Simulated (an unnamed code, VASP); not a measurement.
This is a calculation of Pd for the unnamed code.

File input.yaml:

```yaml
crystal:
  lattice:
    - [0.0, 1.9067643606, 1.9067643606]
    - [1.9067643606, 0.0, 1.9067643606]
    - [1.9067643606, 1.9067643606, 0.0]
  atoms:
    - { symbol: Pd, position: [0.0, 0.0, 0.0] }
hamiltonian:
  xc: { name: BHLYP }
  pseudopotentials: { kind: paw }
kpoints:
  mp_grid: { grid: [6, 6, 6] }
scf:
  occupations: { method: fermi_dirac, width: 0.05 }
output:
  forces: true
  stress: true
  eigenvalues: true
```

Potentials or basis: unnamed-code PAW.

Run with:

```console
$ dft run input.yaml --threads 2 --pin off --max-ram 5632MiB --backend cpu --events-out ev --progress --plain --runs-dir out
```

Question: Set up the same calculation for VASP 6.6.1. Potentials there: VASP PAW PBE potentials, release 64 (Pd).

Answer: As run (the cutoff follows the program's own potentials):

The input POSCAR:

```
Pd
1.0
    0.0000000000      1.9067643606      1.9067643606
    1.9067643606      0.0000000000      1.9067643606
    1.9067643606      1.9067643606      0.0000000000
Pd
1
Direct
    0.0000000000      0.0000000000      0.0000000000
```

INCAR.step1

```
  ALGO = Normal
  EDIFF = 1E-5
  ENCUT = 520
  GGA = PE
  ISIF = 2
  ISMEAR = -1
  LASPH = True
  LCHARG = False
  LREAL = False
  LWAVE = True
  NBANDS = 11
  NELM = 100
  PREC = Accurate
  SIGMA = 0.05
```

File INCAR.step2:

```
  AEXX = 0.5
  AGGAC = 1.0
  AGGAX = 0.5
  ALDAC = 0.0
  ALDAX = 0.5
  ALGO = Normal
  EDIFF = 1E-6
  ENCUT = 520
  GGA = B5
  ISIF = 2
  ISMEAR = -1
  ISTART = 1
  LASPH = True
  LCHARG = False
  LHFCALC = True
  LREAL = False
  LWAVE = False
  NBANDS = 11
  NELM = 100
  PREC = Accurate
  PRECFOCK = Normal
  SIGMA = 0.05
```

KPOINTS

```
k-points
0
Gamma
  6 6 6
```

Potentials or basis: VASP PAW PBE potentials, release 64 (Pd).

Run with:

```bash
$ cat potpaw_PBE.64/Pd/POTCAR > POTCAR
$ cp INCAR.step1 INCAR
$ mpirun -np 1 vasp_std > vasp.out
$ cp INCAR.step2 INCAR
$ mpirun -np 1 vasp_std > vasp.out
```

Both were run:

|  | VASP | unnamed code | unnamed code less VASP |
| --- | --- | --- | --- |
| gap on the k mesh at the Fermi level (eV) | none | none | - |
| pressure (GPa) | 22.1 | 21.1 | -1.02 |

VASP's potentials were made for PBE, not for BHLYP. A gap of «none» marks a metal or a gap that the smearing closes. The functional is the same, so the differences come from potentials, cutoffs and numerics. VASP's potentials hold 10 valence electrons a cell and the unnamed code's 18, so a difference there can come from the potentials and not from the codes.

The k mesh is coarse, so the values compare programs but aren't converged.

Cost of the runs:

|  | unnamed code | VASP |
| --- | --- | --- |
| wall time | 9.3 s | not given |
| run on | 2 threads | 1 core |
| processor | Intel Xeon Platinum 8259CL (Skylake/Cascade Lake) | Intel Xeon Platinum 8259CL (Skylake/Cascade Lake) |
| launch command | `dft run input.yaml --threads 2 --pin off --max-ram 5632MiB --backend cpu --events-out ev --progress --plain --runs-dir out` | `mpirun -np 1 vasp_std > vasp.out` |

Each time is that of a single run on a shared host, so it is rough. A time includes anything else that the run computed. The unnamed code was a development build.
